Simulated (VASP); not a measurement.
# Zn2SnO3 (P6/mmm) in VASP: notebook

Zn2SnO3 is run at these levels: PBE; tasks: single point.

Everything below comes from runs of VASP 6.6.1. Logs are shortened: lines on timing, memory, paths and dates and some standing lists are left out, and cuts for length are marked.

## Step 1: The cell of the first run

Symmetry: P6/mmm, No. 191, hexagonal system. Conventional cell: a = 5.536 Å, b = 5.536 Å, c = 2.809 Å, α = 90.00°, β = 90.00°, γ = 120.00°. Zn (site symmetry -6m2) has 6 O at 2.13 Å and 2 Zn at 2.81 Å within 2.9 Å. Within 3.7 Å of Sn (site symmetry 6/mmm) lie 2 Sn at 2.81 Å and 12 O at 3.10 Å and 6 Zn at 3.20 Å. O (site symmetry mmm) has 4 Zn at 2.13 Å and 6 O at 2.77 to 2.81 Å within 2.9 Å.

The cell was generated, and may not be a known phase.

## Step 2: Single point, PBE

The input, INCAR:

```
ALGO = Normal
EDIFF = 1E-6
ENCUT = 600
GGA = PE
GGA_COMPAT = F
ISIF = 2
ISMEAR = 0
LASPH = T
LCHARG = F
LREAL = F
LWAVE = F
NBANDS = 37
NELM = 120
PREC = Accurate
SIGMA = 0.15
```

The input, KPOINTS:

```
k-points
0
Gamma
  3 3 4
```

The input, POSCAR:

```
Zn2SnO3
1.0
    5.5359864611      0.0000000000      0.0000000000
   -2.7679932306      4.7943049103      0.0000000000
    0.0000000000      0.0000000000      2.8085958831
Zn Sn O
2 1 3
Direct
    0.6666666667      0.3333333333      0.0000000000
    0.3333333333      0.6666666667      0.0000000000
    0.0000000000      0.0000000000      0.0000000000
    0.5000000000      0.0000000000      0.5000000000
    0.0000000000      0.5000000000      0.5000000000
    0.5000000000      0.5000000000      0.5000000000
```

Potentials or basis: VASP PAW PBE potentials, release 64 (Zn, Sn_d, O).

Started as:

```sh
> cat potpaw_PBE.64/Zn/POTCAR potpaw_PBE.64/Sn_d/POTCAR potpaw_PBE.64/O/POTCAR > POTCAR
> mpirun -np 1 vasp_std > vasp.out
```

OUTCAR:

```text
EDIFF = 1E-6
   ENCUT = 600
   GGA = PE
   ISIF = 2
   ISMEAR = 0
   LASPH = T
   LREAL = F
   NELM = 120
   PREC = Accurate

 ion  position               nearest neighbor table
   1  0.667  0.333  0.000-   5 2.13   5 2.13   4 2.13   4 2.13   6 2.13   6 2.13   3 3.20   3 3.20
                             3 3.20
   2  0.333  0.667  0.000-   5 2.13   5 2.13   4 2.13   4 2.13   6 2.13   6 2.13   3 3.20   3 3.20
                             3 3.20
   3  0.000  0.000  0.000-   1 3.20   2 3.20   1 3.20   2 3.20   1 3.20   2 3.20
   4  0.500  0.000  0.500-   1 2.13   2 2.13   1 2.13   2 2.13
   5  0.000  0.500  0.500-   1 2.13   2 2.13   1 2.13   2 2.13
   6  0.500  0.500  0.500-   1 2.13   2 2.13   1 2.13   2 2.13

  LATTYP: Found a hexagonal cell.
 ALAT       =     5.5359864611
 C/A-ratio  =     0.5073343121

  Lattice vectors:

 A1 = (   5.5359864611,   0.0000000000,   0.0000000000)
 A2 = (  -2.7679932306,   4.7943049103,   0.0000000000)
 A3 = (   0.0000000000,   0.0000000000,   2.8085958831)

Analysis of symmetry for initial positions (statically):
=====================================================================
 Subroutine PRICEL returns:
 Original cell was already a primitive cell.

 Routine SETGRP: Setting up the symmetry group for a
 hexagonal supercell.

 Subroutine GETGRP returns: Found 24 space group operations
 (whereof 24 operations were pure point group operations)
 out of a pool of 24 trial point group operations.

The static configuration has the point symmetry D_6h.

Analysis of symmetry for dynamics (positions and initial velocities):
=====================================================================
 Subroutine PRICEL returns:
 Original cell was already a primitive cell.

 Routine SETGRP: Setting up the symmetry group for a
 hexagonal supercell.

 Subroutine GETGRP returns: Found 24 space group operations
 (whereof 24 operations were pure point group operations)
 out of a pool of 24 trial point group operations.

The dynamic configuration has the point symmetry D_6h.

 Subroutine INISYM returns: Found 24 space group operations
 (whereof 24 operations are pure point group operations),
 and found     1 'primitive' translations

----------------------------------------------------------------------------------------

                                     Primitive cell

  volume of cell :      74.5435

  direct lattice vectors                    reciprocal lattice vectors
     5.535986461  0.000000000  0.000000000     0.180636280  0.104290405  0.000000000
    -2.767993231  4.794304910  0.000000000     0.000000000  0.208580810  0.000000000
     0.000000000  0.000000000  2.808595883     0.000000000  0.000000000  0.356049799

  length of vectors
     5.535986461  5.535986461  2.808595883     0.208580810  0.208580810  0.356049799

  position of ions in fractional coordinates (direct lattice)
     0.666666667  0.333333333  0.000000000
     0.333333333  0.666666667  0.000000000
     0.000000000  0.000000000  0.000000000
     0.500000000  0.000000000  0.500000000
     0.000000000  0.500000000  0.500000000
     0.500000000  0.500000000  0.500000000

  ion indices of the primitive-cell ions
   primitive index   ion index
                 1           1
                 2           2
                 3           3
                 4           4
                 5           5
                 6           6

----------------------------------------------------------------------------------------

 KPOINTS: k-points

Automatic generation of k-mesh.
 Grid dimensions read from file:
 generate k-points for:    3    3    4

 Generating k-lattice:

  Cartesian coordinates                     Fractional coordinates (reciprocal lattice)
     0.060212093  0.034763468  0.000000000     0.333333333  0.000000000  0.000000000
     0.000000000  0.069526937  0.000000000     0.000000000  0.333333333  0.000000000
     0.000000000  0.000000000  0.089012450     0.000000000  0.000000000  0.250000000

  Length of vectors
     0.069526937  0.069526937  0.089012450

  Shift w.r.t. Gamma in fractional coordinates (k-lattice)
     0.000000000  0.000000000  0.000000000

 Subroutine IBZKPT returns following result:
 ===========================================

 Found      9 irreducible k-points:

 Following reciprocal coordinates:
            Coordinates               Weight
  0.000000  0.000000  0.000000      1.000000
  0.333333  0.000000  0.000000      6.000000
  0.333333  0.333333  0.000000      2.000000
  0.000000  0.000000  0.250000      2.000000
  0.333333  0.000000  0.250000     12.000000
  0.333333  0.333333  0.250000      4.000000
  0.000000  0.000000  0.500000      1.000000
  0.333333  0.000000  0.500000      6.000000
  0.333333  0.333333  0.500000      2.000000
   k-points           NKPTS =      9   k-points in BZ     NKDIM =      9   number of bands    NBANDS=     37
   number of dos      NEDOS =    301   number of ions     NIONS =      6
   total plane-waves  NPLWV =  55296
   dimension x,y,z NGX =    48 NGY =   48 NGZ =   24
   dimension x,y,z NGXF=    96 NGYF=   96 NGZF=   48
   ions per type =               2   1   3
   NGX,Y,Z   is equivalent  to a cutoff of  14.41, 14.41, 14.21 a.u.
   NGXF,Y,Z  is equivalent  to a cutoff of  28.83, 28.83, 28.41 a.u.
 SYSTEM =  unknown system
   PREC   = accura    normal or accurate (medium, high low for compatibility)
   ISTART =      0    job   : 0-new  1-cont  2-samecut
   ICHARG =      2    charge: 1-file 2-atom 10-const
   ISPIN  =      1    spin polarized calculation?
   LNONCOLLINEAR =      F non collinear calculations
   LSORBIT =      F    spin-orbit coupling
   LASPH  =      T    aspherical Exc in radial PAW
   ENCUT  =  600.0 eV  44.10 Ry    6.64 a.u.  11.06 11.06  5.61*2*pi/ulx,y,z
   NELM   =    120;   NELMIN=  2; NELMDL= -5     # of ELM steps
   EDIFF  = 0.1E-05   stopping-criterion for ELM
   LREAL  =      F    real-space projection
   EDIFFG = 0.1E-04   stopping-criterion for IOM
   NSW    =      0    number of steps for IOM
   IBRION =     -1    ionic relax: 0-MD 1-quasi-New 2-CG
   NFREE  =      0    steps in history (QN), initial steepest desc. (CG)
   ISIF   =      2    stress and relaxation
   ISYM   =      2    0-nonsym 1-usesym 2-fastsym
   POTIM  = 0.5000    time-step for ionic-motion
   TEBEG  =    0.0;   TEEND  =   0.0 temperature during run
   PSTRESS=    0.0 pullay stress
   NELECT =      56.0000    total number of electrons
   NUPDOWN=      -1.0000    fix difference up-down
   EMIN   =  10.00;   EMAX   =-10.00  energy-range for DOS
   EFERMI =   0.00;   METHOD = LEGACY
   ISMEAR =     0;   SIGMA  =   0.15  broadening in eV -4-tet -1-fermi 0-gaus
   EFERMI_NEDOS =   21; number of points for ismear=-14 and -15
   IALGO  =     38    algorithm
   IMIX   =      4    mixing-type and parameters
     AMIX     =   0.40;   BMIX     =  1.00
     AMIX_MAG =   1.60;   BMIX_MAG =  1.00
  volume/ion in A,a.u.               =      12.42        83.84
  Fermi-wavevector in a.u.,A,eV,Ry     =   1.488221  2.812331 30.134221  2.214803
  Thomas-Fermi vector in A             =   2.601283
   LORBIT       =      0    0 simple, 1 ext, 2 COOP (PROOUT), +10 PAW based schemes
   GGA     = PE    functional components
   LHFCALC =     F    Hartree Fock is set to
   AEXX    =    0.0000 exact exchange contribution
   IVDW    =     0    specifies the selected vdW correction
   LEPSILON=     F    determine dielectric tensor
   LRPA    =     F    only Hartree local field effects (RPA)
 non-spin polarized calculation
 Gauss-broadening in eV      SIGMA  =   0.15
  energy-cutoff  :      600.00
  volume of cell :       74.54
 maximum number of plane-waves:      2511
 NGX is ok and might be reduce to    48

 number of electron      56.0000021 magnetization

 Free energy of the ion-electron system (eV)
  ---------------------------------------------------
  ext. energy  EPLUGINS =         0.00000000
  ---------------------------------------------------
  free energy    TOTEN  =       -25.36556813 eV

  energy without entropy =      -25.32672273  energy(sigma->0) =      -25.34614543

 E-fermi :   4.4974     XC(G=0): -11.4790

 val. band max:        4.4765251303   @ k =   0.3333   0.3333   0.5000
 cond. band min:       4.5332238452   @ k =   0.3333   0.0000   0.5000
 fundamental gap:      0.0566987150
 Fermi energy:         4.4974247232

 k-point     1 :       0.0000    0.0000    0.0000
  band No.  band energies     occupation
      1     -17.5667      2.00000
      2     -17.3277      2.00000
      3     -17.3277      2.00000
      4     -17.0734      2.00000
      5     -17.0734      2.00000
      6     -13.6851      2.00000
[... 29 lines left out ...]
     36      17.1506      0.00000
     37      18.1772      0.00000

 k-point     2 :       0.3333    0.0000    0.0000
  band No.  band energies     occupation
      1     -17.5661      2.00000
      2     -17.3274      2.00000
      3     -17.3240      2.00000
      4     -17.0735      2.00000
      5     -17.0734      2.00000
      6     -13.4389      2.00000
[... 29 lines left out ...]
     36      15.0955      0.00000
     37      15.8281      0.00000

 k-point     3 :       0.3333    0.3333    0.0000
  band No.  band energies     occupation
      1     -17.5658      2.00000
      2     -17.3247      2.00000
      3     -17.3247      2.00000
      4     -17.0735      2.00000
      5     -17.0735      2.00000
      6     -13.0869      2.00000
[... 29 lines left out ...]
     36      14.9961      0.00000
     37      15.1685      0.00000
[... 161 lines left out ...]
 k-point     8 :       0.3333    0.0000    0.5000
  band No.  band energies     occupation
      1     -17.3233      2.00000
      2     -17.3211      2.00000
      3     -17.2947      2.00000
      4     -17.2940      2.00000
      5     -16.8926      2.00000
      6     -12.5650      2.00000
[... 29 lines left out ...]
     36      14.4513      0.00000
     37      14.8907      0.00000

 k-point     9 :       0.3333    0.3333    0.5000
  band No.  band energies     occupation
      1     -17.3232      2.00000
      2     -17.3232      2.00000
      3     -17.2942      2.00000
      4     -17.2942      2.00000
      5     -16.8922      2.00000
      6     -12.3417      2.00000
[... 29 lines left out ...]
     36      15.3688      0.00000
     37      15.4790      0.00000

------------------------ aborting loop because EDIFF is reached ----------------------------------------

  FORCE on cell =-STRESS in cart. coord.  units (eV):
  Direction    XX          YY          ZZ          XY          YZ          ZX
  --------------------------------------------------------------------------------------
  -------------------------------------------------------------------------------------
  Total        0.1614508      0.1614508     -0.0123467     -0.0000000     -0.0000000      0.0000000
  in kB        3.4700920      3.4700920     -0.2653701     -0.0000000     -0.0000000      0.0000000
  external PRESSURE =       2.2249380 kB  Pullay stress =       0.0000000 kB

 VOLUME and BASIS-vectors are now :
 -----------------------------------------------------------------------------
  energy-cutoff  :      600.00
  volume of cell :       74.54
      direct lattice vectors                 reciprocal lattice vectors
     5.535986461  0.000000000  0.000000000     0.180636280  0.104290405  0.000000000
    -2.767993231  4.794304910  0.000000000     0.000000000  0.208580810  0.000000000
     0.000000000  0.000000000  2.808595883     0.000000000  0.000000000  0.356049799

 POSITION                                       TOTAL-FORCE (eV/Angst)
 -----------------------------------------------------------------------------------
      2.76799      1.59810      0.00000         0.000000     -0.000000      0.000000
     -0.00000      3.19620      0.00000        -0.000000      0.000000     -0.000000
      0.00000      0.00000      0.00000        -0.000000      0.000000      0.000000
      2.76799      0.00000      1.40430        -0.000000      0.000000      0.000000
     -1.38400      2.39715      1.40430        -0.000000      0.000000      0.000000
      1.38400      2.39715      1.40430        -0.000000      0.000000      0.000000
 -----------------------------------------------------------------------------------
    total drift:                               -0.000000      0.000000     -0.000000

  FREE ENERGIE OF THE ION-ELECTRON SYSTEM (eV)
  ---------------------------------------------------
  free  energy   TOTEN  =       -25.3655681347 eV

  energy  without entropy=      -25.3267227345  energy(sigma->0) =      -25.34614543
```

It took 43 s on 1 thread of Intel Xeon (Emerald Rapids), shared host; peak memory 0.23 GiB.

Results:

```
Free energy            : -25.3656 eV
Pressure               : 0.2 GPa
Band gap on the k mesh : zero (bands 28 and 29 overlap by 0.02 eV)
```

Levels at points of the mesh, in eV from the Fermi level:
```csv
k point,band 26,band 27,band 28,band 29,band 30,band 31
"(0.00, 0.00, 0.00)",-0.92,-0.11,-0.11,2.63,3.07,3.07
"(0.00, 0.00, 0.50)",-2.06,-0.51,0.06,0.06,2.08,2.08
```

Caveat: the k points lie up to 0.56 Å⁻¹ apart; semilocal functionals underestimate gaps, and a narrow one can read as zero; spin-orbit coupling is left out, which moves the levels of the heavy elements.

## Step 3: Single point, PBE

This run uses another cell than the first one, of 19.60 Å³/atom.

The input, INCAR:

```
SYSTEM = Zn2SnO3
  ALGO = Normal
  EDIFF = 1E-6
  ENCUT = 600
  GGA = PE
  GGA_COMPAT = .False.
  ISIF = 2
  ISMEAR = 0
  LASPH = .True.
  LCHARG = .True.
  LELF = .True.
  LREAL = .False.
  LVHAR = .True.
  LWAVE = .False.
  NBANDS = 37
  NELM = 120
  PREC = Accurate
  SIGMA = 0.15
```

The input, KPOINTS:

```
k-points
0
Gamma
  3 3 3
  0 0 0
```

The input, POSCAR:

```
Zn2SnO3
1.0
    6.2641335632      0.0000000036      0.0000000000
   -3.1320667848      5.4248987966      0.0000000000
    0.0000000000      0.0000000000      3.4599424233
Zn Sn O
2 1 3
Direct
    0.3333333333      0.6666666667      0.0000000000
    0.6666666667      0.3333333333      0.0000000000
    0.0000000000      0.0000000000      0.5000000000
    0.5000000000      0.0000000000      0.0000000000
    0.0000000000      0.5000000000      0.0000000000
    0.5000000000      0.5000000000      0.0000000000
```

Potentials or basis: VASP PAW PBE potentials, release 64 (Zn, Sn_d, O).

Started as:

```sh
> cat potpaw_PBE.64/Zn/POTCAR potpaw_PBE.64/Sn_d/POTCAR potpaw_PBE.64/O/POTCAR > POTCAR
> mpirun -np 1 vasp_std > vasp.out
```

It took 29 s on 1 thread of Intel Xeon 8481C, shared host; peak memory 0.26 GiB.

It converged, with:

```
Free energy            : -23.4009 eV
Pressure               : 0.3 GPa
Band gap on the k mesh : zero (filled and empty bands touch)
```

Stress tensor (GPa, compression positive):
```
 0.45  0.00  0.00
 0.00  0.45  0.00
 0.00  0.00 -0.07
```

Levels at points of the mesh, in eV from the Fermi level:
```tsv
k point	band 25	band 26	band 27	band 28	band 29	band 30	band 31	band 32
(0.00, 0.00, 0.00)	-0.29	-0.29	-0.22	-0.22	1.72	1.72	2.51	4.96
```

Caveat: the k points lie up to 0.61 Å⁻¹ apart; semilocal functionals underestimate gaps, and a narrow one can read as zero; spin-orbit coupling is left out, which moves the levels of the heavy elements.

The gap in the log of VASP goes by the Fermi energy; the results here count the filled bands.